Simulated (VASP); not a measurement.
# Mg11CuF24 (a cell with a defect) in VASP: electric field gradients with PBE

Aim: the electric field gradients of Mg11CuF24 (a cell with a defect) with PBE.

Program: VASP 6.6.1. These are calculated values, not measurements. Logs are shortened: lines on timing, memory, paths and dates and some standing lists are left out, and cuts for length are marked.

## Step 1: The cell of the first run

The cell holds a defect, 36 atoms: a = 6.632 Å, b = 6.632 Å, c = 9.277 Å, α = 90.00°, β = 90.00°, γ = 88.89°.

## Step 2: Electric field gradients, PBE

INCAR

```
PREC     = Accurate       # precision mode
ENCUT    = 520            # plane-wave cutoff, eV
EDIFF    = 1E-8           # SCF threshold, eV
ISMEAR   = -1             # smearing method
SIGMA    = 0.01           # smearing width, eV
LREAL    = Auto         
LASPH    = T              # aspherical terms in the spheres
NELM     = 100            # most SCF steps
ALGO     = Normal         # electronic algorithm
ISIF     = 2              # what is computed and relaxed
LWAVE    = F              # write WAVECAR
LCHARG   = F              # write CHGCAR
GGA      = PE             # functional
LEFG     = T            
NELECT   = 202.0        
NBANDS   = 124            # bands
LUSENCCL = F
```

KPOINTS

```
regular mesh
0
Gamma
  3 3 2
```

POSCAR

```
Mg11CuF24
1.0
    4.6439750000      4.7349530000      0.0000000000
   -4.6439750000      4.7349530000      0.0000000000
    0.0000000000      0.0000000000      9.2769900000
Cu Mg F
1 11 24
Direct
    0.5000000000      0.0000000000      0.1666666667
    0.5000000000      0.0000000000      0.5000000000
    0.5000000000      0.0000000000      0.8333333333
    0.0000000000      0.5000000000      0.1666666667
    0.0000000000      0.5000000000      0.5000000000
    0.0000000000      0.5000000000      0.8333333333
    0.0000000000      0.0000000000      0.0000000000
    0.0000000000      0.0000000000      0.3333333333
    0.0000000000      0.0000000000      0.6666666667
    0.5000000000      0.5000000000      0.0000000000
    0.5000000000      0.5000000000      0.3333333333
    0.5000000000      0.5000000000      0.6666666667
    0.4828240000      0.6969920000      0.1666666667
    0.4828240000      0.6969920000      0.5000000000
    0.4828240000      0.6969920000      0.8333333333
    0.9828240000      0.1969920000      0.1666666667
    0.9828240000      0.1969920000      0.5000000000
    0.9828240000      0.1969920000      0.8333333333
    0.5171760000      0.3030080000      0.1666666667
    0.5171760000      0.3030080000      0.5000000000
    0.5171760000      0.3030080000      0.8333333333
    0.0171760000      0.8030080000      0.1666666667
    0.0171760000      0.8030080000      0.5000000000
    0.0171760000      0.8030080000      0.8333333333
    0.3030080000      0.0171760000      0.0000000000
    0.3030080000      0.0171760000      0.3333333333
    0.3030080000      0.0171760000      0.6666666667
    0.8030080000      0.5171760000      0.0000000000
    0.8030080000      0.5171760000      0.3333333333
    0.8030080000      0.5171760000      0.6666666667
    0.6969920000      0.9828240000      0.0000000000
    0.6969920000      0.9828240000      0.3333333333
    0.6969920000      0.9828240000      0.6666666667
    0.1969920000      0.4828240000      0.0000000000
    0.1969920000      0.4828240000      0.3333333333
    0.1969920000      0.4828240000      0.6666666667
```

Potentials or basis: VASP PAW PBE potentials, release 64 (Cu, Mg, F).

Launch:

```bash
> cat potpaw_PBE.64/Cu/POTCAR potpaw_PBE.64/Mg/POTCAR potpaw_PBE.64/F/POTCAR > POTCAR
> mpirun -np 1 vasp_std > vasp.out
```

OUTCAR:

```text
PREC = Accurate
   ENCUT = 520
   EDIFF = 1E-8
   ISMEAR = -1
   LREAL = Auto
   LASPH = T
   NELM = 100
   ISIF = 2
   GGA = PE
   NELECT = 202.0

 ion  position               nearest neighbor table
   1  0.500  0.000  0.167-  13 2.02  19 2.02  26 2.03  32 2.03  31 2.03  25 2.03   2 3.09   3 3.09

   2  0.500  0.000  0.500-  14 2.02  20 2.02  26 2.03  27 2.03  32 2.03  33 2.03   1 3.09   3 3.09

   3  0.500  0.000  0.833-  15 2.02  21 2.02  27 2.03  33 2.03  31 2.03  25 2.03   2 3.09   1 3.09
[... 41 lines left out ...]
  35  0.197  0.483  0.333-  11 2.02   4 2.03   5 2.03
  36  0.197  0.483  0.667-  12 2.02   6 2.03   5 2.03

  LATTYP: Found a base centered orthorhombic cell.
 ALAT       =     9.2879500000
 B/A-ratio  =     1.0195905447
 C/A-ratio  =     0.9988199764

  Lattice vectors:

 A1 = (   4.6439750000,  -4.7349530000,   0.0000000000)
 A2 = (   4.6439750000,   4.7349530000,   0.0000000000)
 A3 = (   0.0000000000,   0.0000000000,   9.2769900000)

Analysis of symmetry for initial positions (statically):
=====================================================================
 Subroutine PRICEL returns:
 Original cell was already a primitive cell.

 Routine SETGRP: Setting up the symmetry group for a
 base centered orthorhombic supercell.

 Subroutine GETGRP returns: Found  4 space group operations
 (whereof  2 operations were pure point group operations)
 out of a pool of  8 trial point group operations.

The static configuration has the point symmetry C_2 .
 The point group associated with its full space group is C_2h.

Analysis of symmetry for dynamics (positions and initial velocities):
=====================================================================
 Subroutine PRICEL returns:
 Original cell was already a primitive cell.

 Routine SETGRP: Setting up the symmetry group for a
 base centered orthorhombic supercell.

 Subroutine GETGRP returns: Found  4 space group operations
 (whereof  2 operations were pure point group operations)
 out of a pool of  8 trial point group operations.

The dynamic configuration has the point symmetry C_2 .
 The point group associated with its full space group is C_2h.

 Subroutine INISYM returns: Found  4 space group operations
 (whereof  2 operations are pure point group operations),
 and found     1 'primitive' translations

----------------------------------------------------------------------------------------

                                     Primitive cell

  volume of cell :     407.9835

  direct lattice vectors                    reciprocal lattice vectors
     4.643975000  4.734953000  0.000000000     0.107666385  0.105597669 -0.000000000
    -4.643975000  4.734953000  0.000000000    -0.107666385  0.105597669  0.000000000
     0.000000000  0.000000000  9.276990000     0.000000000 -0.000000000  0.107793584

  length of vectors
     6.632215596  6.632215596  9.276990000     0.150807553  0.150807553  0.107793584

  position of ions in fractional coordinates (direct lattice)
     0.500000000  0.000000000  0.166666667
     0.500000000  0.000000000  0.500000000
     0.500000000  0.000000000  0.833333333
     0.000000000  0.500000000  0.166666667
     0.000000000  0.500000000  0.500000000
     0.000000000  0.500000000  0.833333333
[... 28 lines left out ...]
     0.196992000  0.482824000  0.333333333
     0.196992000  0.482824000  0.666666667

  ion indices of the primitive-cell ions
   primitive index   ion index
                 1           1
                 2           2
                 3           3
                 4           4
                 5           5
                 6           6
[... 28 lines left out ...]
                35          35
                36          36

----------------------------------------------------------------------------------------

[... 57 lines left out ...]
   NSW    =      0    number of steps for IOM
   IBRION =     -1    ionic relax: 0-MD 1-quasi-New 2-CG
   NFREE  =      0    steps in history (QN), initial steepest desc. (CG)
   ISIF   =      2    stress and relaxation
   ISYM   =      2    0-nonsym 1-usesym 2-fastsym
   POTIM  = 0.5000    time-step for ionic-motion
   TEBEG  =    0.0;   TEEND  =   0.0 temperature during run
   PSTRESS=    0.0 pullay stress
   NELECT =     202.0000    total number of electrons
   NUPDOWN=      -1.0000    fix difference up-down
   EMIN   =  10.00;   EMAX   =-10.00  energy-range for DOS
   EFERMI =   0.00;   METHOD = LEGACY
   ISMEAR =    -1;   SIGMA  =   0.01  broadening in eV -4-tet -1-fermi 0-gaus
   EFERMI_NEDOS =   21; number of points for ismear=-14 and -15
   IALGO  =     38    algorithm
   IMIX   =      4    mixing-type and parameters
     AMIX     =   0.40;   BMIX     =  1.00
     AMIX_MAG =   1.60;   BMIX_MAG =  1.00
  volume/ion in A,a.u.               =      11.33        76.48
  Fermi-wavevector in a.u.,A,eV,Ry     =   1.295123  2.447428 22.821651  1.677344
  Thomas-Fermi vector in A             =   2.426663
   LORBIT       =      0    0 simple, 1 ext, 2 COOP (PROOUT), +10 PAW based schemes
   GGA     = PE    functional components
   LHFCALC =     F    Hartree Fock is set to
   AEXX    =    0.0000 exact exchange contribution
   IVDW    =     0    specifies the selected vdW correction
   LEPSILON=     F    determine dielectric tensor
   LRPA    =     F    only Hartree local field effects (RPA)
 non-spin polarized calculation
  energy-cutoff  :      520.00
  volume of cell :      407.98
 maximum number of plane-waves:     11018
 NGX is ok and might be reduce to    50
   NGX = 25   NGY = 25   NGZ = 35

 number of electron     202.0000121 magnetization

 Free energy of the ion-electron system (eV)
  ---------------------------------------------------
  ext. energy  EPLUGINS =         0.00000000
  ---------------------------------------------------
  free energy    TOTEN  =      -181.45968858 eV

  energy without entropy =     -181.45560402  energy(sigma->0) =     -181.45764630

 E-fermi :   5.3647     XC(G=0):  -9.6543

 val. band max:        5.3450078251   @ k =   0.3333   0.3333   0.5000
 cond. band min:       5.8318813506   @ k =   0.0000   0.0000   0.5000
 fundamental gap:      0.4868735255
 Fermi energy:         5.3646614773

 k-point     1 :       0.0000    0.0000    0.0000
  band No.  band energies     occupation
      1     -22.3409      2.00000
      2     -22.0201      2.00000
      3     -21.9393      2.00000
      4     -21.8869      2.00000
      5     -21.8796      2.00000
      6     -21.8292      2.00000
[... 1149 lines left out ...]
    112      10.9532      0.00000
    113      11.0397      0.00000
 [bands above 113 left out]

------------------------ aborting loop because EDIFF is reached ----------------------------------------

  FORCE on cell =-STRESS in cart. coord.  units (eV):
  Direction    XX          YY          ZZ          XY          YZ          ZX
  --------------------------------------------------------------------------------------
  -------------------------------------------------------------------------------------
  Total       10.5443583     10.2618619     10.5932037     -0.9988461      0.0000000      0.0000000
  in kB       41.4083673     40.2989858     41.6001863     -3.9225322      0.0000000      0.0000000
  external PRESSURE =      41.1025131 kB  Pullay stress =       0.0000000 kB

 VOLUME and BASIS-vectors are now :
 -----------------------------------------------------------------------------
  energy-cutoff  :      520.00
  volume of cell :      407.98
      direct lattice vectors                 reciprocal lattice vectors
     4.643975000  4.734953000  0.000000000     0.107666385  0.105597669 -0.000000000
    -4.643975000  4.734953000  0.000000000    -0.107666385  0.105597669  0.000000000
     0.000000000  0.000000000  9.276990000     0.000000000 -0.000000000  0.107793584

 POSITION                                       TOTAL-FORCE (eV/Angst)
 -----------------------------------------------------------------------------------
      2.32199      2.36748      1.54617         0.000000      0.000000     -0.000000
      2.32199      2.36748      4.63849         0.000000      0.000000     -1.049561
      2.32199      2.36748      7.73082         0.000000      0.000000      1.049561
     -2.32199      2.36748      1.54617        -0.000000      0.000000     -0.000000
     -2.32199      2.36748      4.63849         0.000000      0.000000     -0.294517
     -2.32199      2.36748      7.73082        -0.000000      0.000000      0.294517
[... 28 lines left out ...]
     -1.32740      3.21890      3.09233        -0.200729     -0.074869      0.212521
     -1.32740      3.21890      6.18466        -0.099438      0.005699     -0.000000
 -----------------------------------------------------------------------------------
    total drift:                               -0.000000      0.000000      0.000210

  FREE ENERGIE OF THE ION-ELECTRON SYSTEM (eV)
  ---------------------------------------------------
  free  energy   TOTEN  =      -181.4596885791 eV

  energy  without entropy=     -181.4556040230  energy(sigma->0) =     -181.45764630

 Electric field gradients (V/A^2)
---------------------------------------------------------------------
 ion       V_xx      V_yy      V_zz      V_xy      V_xz      V_yz
---------------------------------------------------------------------
   1       9.019    13.543   -22.562    -6.230     0.000    -0.000
   2       2.363     2.664    -5.026     1.601    -0.000    -0.000
   3       2.363     2.664    -5.027     1.601    -0.000    -0.000
   4       2.330     1.933    -4.263     4.191    -0.000    -0.000
   5       2.466     2.304    -4.770     3.366     0.000    -0.000
   6       2.466     2.304    -4.770     3.366     0.000    -0.000
[... 28 lines left out ...]
  35      -9.849    -9.118    18.968    43.634     1.083     1.265
  36      -8.040    -7.563    15.603    43.154     0.000     0.000
---------------------------------------------------------------------

 Electric field gradients after diagonalization (V/A^2)
 (convention: |V_zz| > |V_xx| > |V_yy|)
----------------------------------------------------------------------
 ion       V_xx      V_yy      V_zz     asymmetry (V_yy - V_xx)/ V_zz
----------------------------------------------------------------------
   1      17.909     4.653   -22.562       0.588
   2       4.121     0.905    -5.026       0.640
   3       4.122     0.905    -5.027       0.640
   4      -4.263    -2.064     6.328       0.348
   5      -4.770    -0.982     5.752       0.659
   6      -4.770    -0.982     5.752       0.659
[... 28 lines left out ...]
  35      34.331    18.788   -53.120       0.293
  36      35.353    15.603   -50.956       0.388
----------------------------------------------------------------------

           NMR quadrupolar parameters

 Cq : quadrupolar parameter    Cq=e*Q*V_zz/h
 eta: asymmetry parameters     (V_yy - V_xx)/ V_zz
 Q  : nuclear electric quadrupole moment in mb (millibarn)
----------------------------------------------------------------------
 ion       Cq(MHz)       eta       Q (mb)
----------------------------------------------------------------------
   1      -0.055       0.588       1.000
   2      -0.012       0.640       1.000
   3      -0.012       0.640       1.000
   4       0.015       0.348       1.000
   5       0.014       0.659       1.000
   6       0.014       0.659       1.000
[... 28 lines left out ...]
  35      -0.128       0.293       1.000
  36      -0.123       0.388       1.000
----------------------------------------------------------------------
```

Run time: 6.1 min. Hardware: 1 × NVIDIA H100 80GB with 1 thread of Intel Xeon Platinum 8481C at 2.70GHz (Sapphire Rapids), shared host; peak memory 1.5 GiB.

Results:

```yaml
Free_energy: -181.4597 eV
Largest_force: 2.084 eV/Å
Largest_electric_field_gradient_by_atom: Cu -22.6; Mg -5.0, +6.3, +5.8, +7.5, +5.5, -6.4, -5.4 (each value once); F -53.4, -49.0, -58.0, -52.1, -52.8, -48.4, -53.1, -51.0 (each value once) V/Å²
```

Forces in eV/Å, atoms in the order of the input:
```
Cu   0.000  0.000  0.000
Mg   0.000  0.000 -1.050
Mg   0.000  0.000  1.050
Mg   0.000  0.000  0.000
Mg   0.000  0.000 -0.295
Mg   0.000  0.000  0.295
Mg   0.000  0.000  0.455
Mg   0.000  0.000 -0.455
Mg   0.000  0.000  0.000
Mg   0.000  0.000  0.791
Mg   0.000  0.000 -0.791
Mg   0.000  0.000  0.000
F    1.216 -1.273  0.000
F    0.178 -0.089  0.269
F    0.178 -0.089 -0.269
F   -0.057  0.202  0.000
F   -0.030  0.124  0.237
F   -0.030  0.124 -0.237
F   -1.216  1.273  0.000
F   -0.178  0.089  0.269
F   -0.178  0.089 -0.269
F    0.057 -0.202  0.000
F    0.030 -0.124  0.237
F    0.030 -0.124 -0.237
F   -0.871 -0.855 -1.689
F   -0.871 -0.855  1.689
F    0.063 -0.036  0.000
F    0.201  0.075 -0.213
F    0.201  0.075  0.213
F    0.099 -0.006  0.000
F    0.871  0.855 -1.689
F    0.871  0.855  1.689
F   -0.063  0.036  0.000
F   -0.201 -0.075 -0.213
F   -0.201 -0.075  0.213
F   -0.099  0.006  0.000
```

Electric field gradients, principal values (V/Å²):
```csv
atom,least,middle,greatest (by size)
1 Cu,4.653,17.909,-22.562
2 Mg,0.905,4.121,-5.026
3 Mg,0.905,4.122,-5.027
4 Mg,-2.064,-4.263,6.328
5 Mg,-0.982,-4.770,5.752
6 Mg,-0.982,-4.770,5.752
7 Mg,-2.787,-4.720,7.507
8 Mg,-2.787,-4.720,7.507
9 Mg,-0.649,-4.846,5.495
10 Mg,0.894,5.499,-6.393
11 Mg,0.894,5.499,-6.393
12 Mg,0.220,5.175,-5.395
13 F,19.024,34.382,-53.406
14 F,14.586,34.390,-48.976
15 F,14.592,34.387,-48.979
16 F,20.339,37.686,-58.025
17 F,15.895,36.225,-52.121
18 F,15.902,36.222,-52.124
19 F,19.024,34.382,-53.406
20 F,14.586,34.390,-48.976
21 F,14.592,34.387,-48.979
22 F,20.339,37.686,-58.025
23 F,15.895,36.225,-52.121
24 F,15.902,36.222,-52.124
25 F,17.571,35.242,-52.812
26 F,17.577,35.238,-52.816
27 F,11.666,36.699,-48.365
28 F,18.782,34.334,-53.117
29 F,18.788,34.331,-53.120
30 F,15.603,35.353,-50.956
31 F,17.571,35.242,-52.812
32 F,17.577,35.238,-52.816
33 F,11.666,36.699,-48.365
34 F,18.782,34.334,-53.117
35 F,18.788,34.331,-53.120
36 F,15.603,35.353,-50.956
```

Caveat: the cell carries a net charge on a neutralising background, which shifts energy and pressure; the cell is charged against a uniform background, so pressure and absolute levels hang on convention; without QUAD_EFG the Cq values of the log hold for a quadrupole moment of 1 mb, not for the nuclei.
